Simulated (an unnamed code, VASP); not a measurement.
**One calculation of MoS2, two programs**

File INCAR:

```
SYSTEM = MoS2
  ALGO = Normal
  EDIFF = 1E-6
  EDIFFG = -0.01
  ENCUT = 600
  GGA = RE
  IBRION = 2
  ISIF = 3
  ISMEAR = -1
  IVDW = 12
  LASPH = .TRUE.
  LCHARG = .FALSE.
  LREAL = .FALSE.
  LWAVE = .FALSE.
  NELM = 100
  NSW = 60
  PREC = Accurate
  SIGMA = 0.05
```

File KPOINTS:

```
k-points
0
G
  10 10 2
  0 0 0
```

Contents of POSCAR:

```
MoS2
1.0
    3.1845414560      0.0000000000      0.0000000000
   -1.5922707280      2.7578938003      0.0000000000
    0.0000000000      0.0000000000     21.6705347200
Mo S
2 4
Direct
    0.3333333333      0.6666666667      0.8511602300
    0.6666666667      0.3333333333      0.1488397700
    0.6666666667      0.3333333333      0.7796253900
    0.3333333333      0.6666666667      0.0772510000
    0.6666666667      0.3333333333      0.9227490000
    0.3333333333      0.6666666667      0.2203746100
```

input.yaml

```yaml
crystal:
  lattice:
    - [3.184541456, 0.0, 0.0]
    - [-1.592270728, 2.7578938003, 0.0]
    - [0.0, 0.0, 21.67053472]
  atoms:
    - { symbol: Mo, position: [0.3333333333, 0.6666666667, 0.85116023] }
    - { symbol: Mo, position: [0.6666666667, 0.3333333333, 0.14883977] }
    - { symbol: S, position: [0.6666666667, 0.3333333333, 0.77962539] }
    - { symbol: S, position: [0.3333333333, 0.6666666667, 0.077251] }
    - { symbol: S, position: [0.6666666667, 0.3333333333, 0.922749] }
    - { symbol: S, position: [0.3333333333, 0.6666666667, 0.22037461] }
hamiltonian:
  xc: revpbe
  pseudopotentials: { kind: paw }
  dispersion: d3bj
kpoints:
  mp_grid: { grid: [10, 10, 2] }
scf:
  occupations: { method: fermi_dirac, width: 0.05 }
output:
  forces: true
  stress: true
relax:
  f_tol: 0.01
  max_steps: 40
  cell: { stress_tol: 0.05 }
```

Alike in both runs: task relaxation of cell and atoms; functional revPBE; dispersion D3(BJ); k mesh 10 × 10 × 2; occupations fermi-dirac, width 0.05 eV; no spin polarisation.

|  | VASP | unnamed code |
| --- | --- | --- |
| version | VASP 6.6.1 | unnamed code |
| potentials or method | VASP PAW PBE potentials, release 64 (Mo_sv, S) | unnamed-code PAW |
| plane-wave cutoff (eV) | 600 | 420 |
| valence electrons in the cell | 52 | 52 |

|  | VASP | unnamed code | unnamed code less VASP |
| --- | --- | --- | --- |
| relaxed volume (Å³/atom) | 28.45 | 16.56 | -11.892 |
| relaxed cell length with the largest relative difference (Å) | 20.086 | 11.725 | -8.3602 |

VASP's potentials were made for PBE, not for revPBE. One of these differences is far larger than is usual between the two programs; its cause wasn't traced.

Noted on the unnamed code's run: the volume moved by over 15 %; the plane-wave basis is chosen anew once the cell has moved, so the energies of steps on either side of that aren't comparable.

Cost of the runs:

|  | VASP | unnamed code |
| --- | --- | --- |
| wall time | not given | 276 s |
| run on | 1 core | 2 threads |
| processor | Intel Xeon Platinum 8259CL (Skylake/Cascade Lake) | Intel Xeon at 2.5 GHz (Skylake/Cascade Lake) |
| launch command | `mpirun -np 1 vasp_std > vasp.out` | `dft run input.yaml --threads 2 --pin off --max-ram 5632MiB --backend cpu --events-out ev --progress --plain --runs-dir out` |

Each time is that of a single run on a host shared with other jobs, which can slow it. The unnamed code's time covers its whole relaxation, of 29 steps. The unnamed code was a development build. These times show the scale of the cost.
